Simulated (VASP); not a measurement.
# Cr (Im-3m) in VASP: single point with PBE

Aim: the single point of Cr with PBE.

Everything below comes from runs of VASP 6.6.1. Logs are shortened: lines on timing, memory, paths and dates and some standing lists are left out, and cuts for length are marked.

### Step 1. The cell of the first run

The structure is cubic, space group Im-3m (No. 229). The conventional cell has a = 2.848 Å, b = 2.848 Å, c = 2.848 Å, α = 90.00°, β = 90.00°, γ = 90.00°. Within 3.3 Å of Cr (site symmetry m-3m) lie 14 Cr at 2.47 to 2.85 Å.

### Step 2. Single point, PBE

Input file INCAR:

```
SYSTEM = Cr
  PREC = Accurate
  ENCUT = 520
  EDIFF = 1E-6
  ISMEAR = 0
  SIGMA = 0.1
  LREAL = .FALSE.
  LASPH = .TRUE.
  NELM = 100
  ALGO = Fast
  ISIF = 2
  LWAVE = .FALSE.
  LCHARG = .FALSE.
  GGA = PE
  NBANDS = 19
```

Input file KPOINTS:

```
regular mesh
0
G
  38 38 38
  0 0 0
```

Input file POSCAR:

```
Cr
1.0
    2.8480457819      0.0000000000      0.0000000000
    0.0000000000      2.8480457819      0.0000000000
    0.0000000000      0.0000000000      2.8480457819
Cr
2
Direct
    0.0000000000      0.0000000000      0.0000000000
    0.5000000000      0.5000000000      0.5000000000
```

Potentials or basis: VASP PAW PBE potentials, release 64 (Cr_pv).

Command:

```sh
cat potpaw_PBE.64/Cr_pv/POTCAR > POTCAR
mpirun -np 1 vasp_std > vasp.out
```

OUTCAR:

```text
SYSTEM = Cr
   PREC = Accurate
   ENCUT = 520
   EDIFF = 1E-6
   ISMEAR = 0
   LREAL = .FALSE.
   LASPH = .TRUE.
   NELM = 100
   ISIF = 2
   GGA = PE

 ion  position               nearest neighbor table
   1  0.000  0.000  0.000-   2 2.47   2 2.47   2 2.47   2 2.47   2 2.47   2 2.47   2 2.47   2 2.47

   2  0.500  0.500  0.500-   1 2.47   1 2.47   1 2.47   1 2.47   1 2.47   1 2.47   1 2.47   1 2.47

  LATTYP: Found a simple cubic cell.
 ALAT       =     2.8480457819

  Lattice vectors:

 A1 = (   2.8480457819,   0.0000000000,   0.0000000000)
 A2 = (   0.0000000000,   2.8480457819,   0.0000000000)
 A3 = (   0.0000000000,   0.0000000000,   2.8480457819)

Analysis of symmetry for initial positions (statically):
=====================================================================
 Subroutine PRICEL returns following result:

  LATTYP: Found a body centered cubic cell.
 ALAT       =     2.8480457819

  Lattice vectors:

 A1 = (   1.4240228910,   1.4240228910,  -1.4240228909)
 A2 = (  -1.4240228910,   1.4240228909,   1.4240228909)
 A3 = (   1.4240228910,  -1.4240228909,   1.4240228910)

   2 primitive cells build up your supercell.

 Routine SETGRP: Setting up the symmetry group for a
 simple cubic supercell.

 Subroutine GETGRP returns: Found 48 space group operations
 (whereof 48 operations were pure point group operations)
 out of a pool of 48 trial point group operations.

The static configuration has the point symmetry O_h .

Analysis of symmetry for dynamics (positions and initial velocities):
=====================================================================
 Subroutine PRICEL returns following result:

  LATTYP: Found a body centered cubic cell.
 ALAT       =     2.8480457819

  Lattice vectors:

 A1 = (   1.4240228910,   1.4240228910,  -1.4240228909)
 A2 = (  -1.4240228910,   1.4240228909,   1.4240228909)
 A3 = (   1.4240228910,  -1.4240228909,   1.4240228910)

   2 primitive cells build up your supercell.

 Routine SETGRP: Setting up the symmetry group for a
 simple cubic supercell.

 Subroutine GETGRP returns: Found 48 space group operations
 (whereof 48 operations were pure point group operations)
 out of a pool of 48 trial point group operations.

The dynamic configuration has the point symmetry O_h .

 Subroutine INISYM returns: Found 48 space group operations
 (whereof 48 operations are pure point group operations),
 and found     2 'primitive' translations

----------------------------------------------------------------------------------------

                                     Primitive cell

  volume of cell :      11.5508

  direct lattice vectors                    reciprocal lattice vectors
     1.424022891  1.424022891 -1.424022891     0.351117951  0.351117951  0.000000000
    -1.424022891  1.424022891  1.424022891    -0.000000000  0.351117951  0.351117951
     1.424022891 -1.424022891  1.424022891     0.351117951  0.000000000  0.351117951

  length of vectors
     2.466479998  2.466479998  2.466479998     0.496555769  0.496555769  0.496555769

  position of ions in fractional coordinates (direct lattice)
     0.000000000  0.000000000  0.000000000

  ion indices of the primitive-cell ions
   primitive index   ion index
                 1           1

----------------------------------------------------------------------------------------

 KPOINTS: regular mesh

Automatic generation of k-mesh.
 Grid dimensions read from file:
 generate k-points for:   38   38   38

 Generating k-lattice:

  Cartesian coordinates                     Fractional coordinates (reciprocal lattice)
     0.009239946  0.000000000  0.000000000     0.026315789  0.000000000  0.000000000
     0.000000000  0.009239946  0.000000000     0.000000000  0.026315789  0.000000000
     0.000000000  0.000000000  0.009239946     0.000000000  0.000000000  0.026315789

  Length of vectors
     0.009239946  0.009239946  0.009239946

  Shift w.r.t. Gamma in fractional coordinates (k-lattice)
     0.000000000  0.000000000  0.000000000

 Subroutine IBZKPT returns following result:
 ===========================================

 Found   1540 irreducible k-points:

 Following reciprocal coordinates:
            Coordinates               Weight
  0.000000  0.000000  0.000000      1.000000
  0.026316  0.000000  0.000000      6.000000
  0.052632  0.000000  0.000000      6.000000
  0.078947  0.000000  0.000000      6.000000
  0.105263  0.000000  0.000000      6.000000
  0.131579  0.000000  0.000000      6.000000
[... 16 lines left out ...]
  0.078947  0.026316  0.000000     24.000000
  0.105263  0.026316  0.000000     24.000000
 [... further k-points ...]
   k-points           NKPTS =   1540   k-points in BZ     NKDIM =   1540   number of bands    NBANDS=     19
   number of dos      NEDOS =    301   number of ions     NIONS =      2
   total plane-waves  NPLWV =  13824
   dimension x,y,z NGX =    24 NGY =   24 NGZ =   24
   dimension x,y,z NGXF=    48 NGYF=   48 NGZF=   48
   ions per type =               2
   NGX,Y,Z   is equivalent  to a cutoff of  14.01, 14.01, 14.01 a.u.
   NGXF,Y,Z  is equivalent  to a cutoff of  28.02, 28.02, 28.02 a.u.
 SYSTEM =  Cr
   PREC   = accura    normal or accurate (medium, high low for compatibility)
   ISTART =      0    job   : 0-new  1-cont  2-samecut
   ICHARG =      2    charge: 1-file 2-atom 10-const
   ISPIN  =      1    spin polarized calculation?
   LNONCOLLINEAR =      F non collinear calculations
   LSORBIT =      F    spin-orbit coupling
   LASPH  =      T    aspherical Exc in radial PAW
   ENCUT  =  520.0 eV  38.22 Ry    6.18 a.u.   5.30  5.30  5.30*2*pi/ulx,y,z
   NELM   =    100;   NELMIN=  2; NELMDL= -5     # of ELM steps
   EDIFF  = 0.1E-05   stopping-criterion for ELM
   LREAL  =      F    real-space projection
   EDIFFG = 0.1E-04   stopping-criterion for IOM
   NSW    =      0    number of steps for IOM
   IBRION =     -1    ionic relax: 0-MD 1-quasi-New 2-CG
   NFREE  =      0    steps in history (QN), initial steepest desc. (CG)
   ISIF   =      2    stress and relaxation
   ISYM   =      2    0-nonsym 1-usesym 2-fastsym
   POTIM  = 0.5000    time-step for ionic-motion
   TEBEG  =    0.0;   TEEND  =   0.0 temperature during run
   PSTRESS=    0.0 pullay stress
   NELECT =      24.0000    total number of electrons
   NUPDOWN=      -1.0000    fix difference up-down
   EMIN   =  10.00;   EMAX   =-10.00  energy-range for DOS
   EFERMI =   0.00;   METHOD = LEGACY
   ISMEAR =     0;   SIGMA  =   0.10  broadening in eV -4-tet -1-fermi 0-gaus
   EFERMI_NEDOS =   21; number of points for ismear=-14 and -15
   IALGO  =     68    algorithm
   IMIX   =      4    mixing-type and parameters
     AMIX     =   0.40;   BMIX     =  1.00
     AMIX_MAG =   1.60;   BMIX_MAG =  1.00
  volume/ion in A,a.u.               =      11.55        77.95
  Fermi-wavevector in a.u.,A,eV,Ry     =   1.658053  3.133265 37.404295  2.749138
  Thomas-Fermi vector in A             =   2.745700
   LORBIT       =      0    0 simple, 1 ext, 2 COOP (PROOUT), +10 PAW based schemes
   GGA     = PE    functional components
   LHFCALC =     F    Hartree Fock is set to
   AEXX    =    0.0000 exact exchange contribution
   IVDW    =     0    specifies the selected vdW correction
   LEPSILON=     F    determine dielectric tensor
   LRPA    =     F    only Hartree local field effects (RPA)
 non-spin polarized calculation
 RMM-DIIS sequential band-by-band and
 Gauss-broadening in eV      SIGMA  =   0.10
  energy-cutoff  :      520.00
  volume of cell :       23.10
 maximum number of plane-waves:       639
 NGX is ok and might be reduce to    24
   NGX = 11   NGY = 11   NGZ = 11

 number of electron      23.9999986 magnetization

 Free energy of the ion-electron system (eV)
  ---------------------------------------------------
  ext. energy  EPLUGINS =         0.00000000
  ---------------------------------------------------
  free energy    TOTEN  =       -19.03518675 eV

  energy without entropy =      -19.02828211  energy(sigma->0) =      -19.03173443

 E-fermi :  10.9839     XC(G=0): -13.6741

 val. band max:       10.9819632991   @ k =   0.4211   0.0526   0.0263
 cond. band min:      10.9843133377   @ k =   0.2105   0.2105   0.0263
 fundamental gap:      0.0023500386
 Fermi energy:        10.9839205755

 k-point     1 :       0.0000    0.0000    0.0000
  band No.  band energies     occupation
      1     -32.3849      2.00000
      2     -32.3849      2.00000
      3     -32.3849      2.00000
      4     -31.7564      2.00000
      5     -31.7564      2.00000
      6     -31.7564      2.00000
[... 11 lines left out ...]
     18      21.5799      0.00000
     19      21.5818      0.00000

 k-point     2 :       0.0263    0.0000    0.0000
  band No.  band energies     occupation
      1     -32.3850      2.00000
      2     -32.3838      2.00000
      3     -32.3838      2.00000
      4     -31.7587      2.00000
      5     -31.7574      2.00000
      6     -31.7574      2.00000
[... 11 lines left out ...]
     18      21.5012      0.00000
     19      21.6177      0.00000

 k-point     3 :       0.0526    0.0000    0.0000
  band No.  band energies     occupation
      1     -32.3852      2.00000
      2     -32.3804      2.00000
      3     -32.3804      2.00000
      4     -31.7655      2.00000
      5     -31.7604      2.00000
      6     -31.7604      2.00000
[... 11 lines left out ...]
     18      21.2695      0.00000
     19      21.7237      0.00000

 k-point     4 :       0.0789    0.0000    0.0000
  band No.  band energies     occupation
      1     -32.3855      2.00000
      2     -32.3747      2.00000
      3     -32.3747      2.00000
      4     -31.7768      2.00000
      5     -31.7654      2.00000
      6     -31.7654      2.00000
[... 407 lines left out ...]
     18      21.2963      0.00000
     19      21.6448      0.00000

 k-point    23 :       0.0789    0.0263    0.0000
  band No.  band energies     occupation
      1     -32.3898      2.00000
      2     -32.3736      2.00000
      3     -32.3694      2.00000
      4     -31.7836      2.00000
      5     -31.7664      2.00000
      6     -31.7618      2.00000
[... 11 lines left out ...]
     18      20.9428      0.00000
     19      21.8079      0.00000

 k-point    24 :       0.1053    0.0263    0.0000
  band No.  band energies     occupation
      1     -32.3907      2.00000
      2     -32.3658      2.00000
      3     -32.3610      2.00000
      4     -31.7996      2.00000
      5     -31.7733      2.00000
      6     -31.7681      2.00000
[... 11 lines left out ...]
     18      20.4965      0.00000
     19      22.0079      0.00000

 [... further k-points ...]

------------------------ aborting loop because EDIFF is reached ----------------------------------------

  FORCE on cell =-STRESS in cart. coord.  units (eV):
  Direction    XX          YY          ZZ          XY          YZ          ZX
  --------------------------------------------------------------------------------------
  -------------------------------------------------------------------------------------
  Total       -0.0646245     -0.0646245     -0.0646245     -0.0000000      0.0000000     -0.0000000
  in kB       -4.4819493     -4.4819493     -4.4819493     -0.0000000      0.0000000     -0.0000000
  external PRESSURE =      -4.4819493 kB  Pullay stress =       0.0000000 kB

 VOLUME and BASIS-vectors are now :
 -----------------------------------------------------------------------------
  energy-cutoff  :      520.00
  volume of cell :       23.10
      direct lattice vectors                 reciprocal lattice vectors
     2.848045782  0.000000000  0.000000000     0.351117951  0.000000000  0.000000000
     0.000000000  2.848045782  0.000000000     0.000000000  0.351117951  0.000000000
     0.000000000  0.000000000  2.848045782     0.000000000  0.000000000  0.351117951

 POSITION                                       TOTAL-FORCE (eV/Angst)
 -----------------------------------------------------------------------------------
      0.00000      0.00000      0.00000         0.000000      0.000000      0.000000
      1.42402      1.42402      1.42402        -0.000000     -0.000000     -0.000000
 -----------------------------------------------------------------------------------
    total drift:                                0.000000      0.000000     -0.000000

  FREE ENERGIE OF THE ION-ELECTRON SYSTEM (eV)
  ---------------------------------------------------
  free  energy   TOTEN  =       -19.0351867514 eV

  energy  without entropy=      -19.0282821074  energy(sigma->0) =      -19.03173443
```

Run time: 3.6 min. Hardware: 1 thread of Intel Xeon 6975P-C (Granite Rapids), shared host; peak memory 0.58 GiB.

What came out:

```
Free energy            : -19.0352 eV
Pressure               : -0.4 GPa
Band gap on the k mesh : zero (bands 12 and 13 overlap by 1.52 eV)
```

Levels at points of the mesh, in eV from the Fermi level:
```tsv
k point	band 9	band 10	band 11	band 12	band 13	band 14	band 15	band 16
(0.00, 0.00, 0.00)	-4.32	-0.92	-0.92	-0.92	1.13	1.13	2.43	2.43
(0.50, 0.00, 0.00)	-1.82	-1.82	-0.42	-0.42	-0.42	-0.42	0.66	0.66
(0.50, 0.50, 0.00)	-2.47	-2.47	1.10	1.10	1.13	1.13	1.47	1.47
(0.50, 0.50, 0.50)	-2.34	-2.34	-2.34	-2.34	1.53	1.53	1.53	1.53
```

Caveat: the run has no spin polarisation.
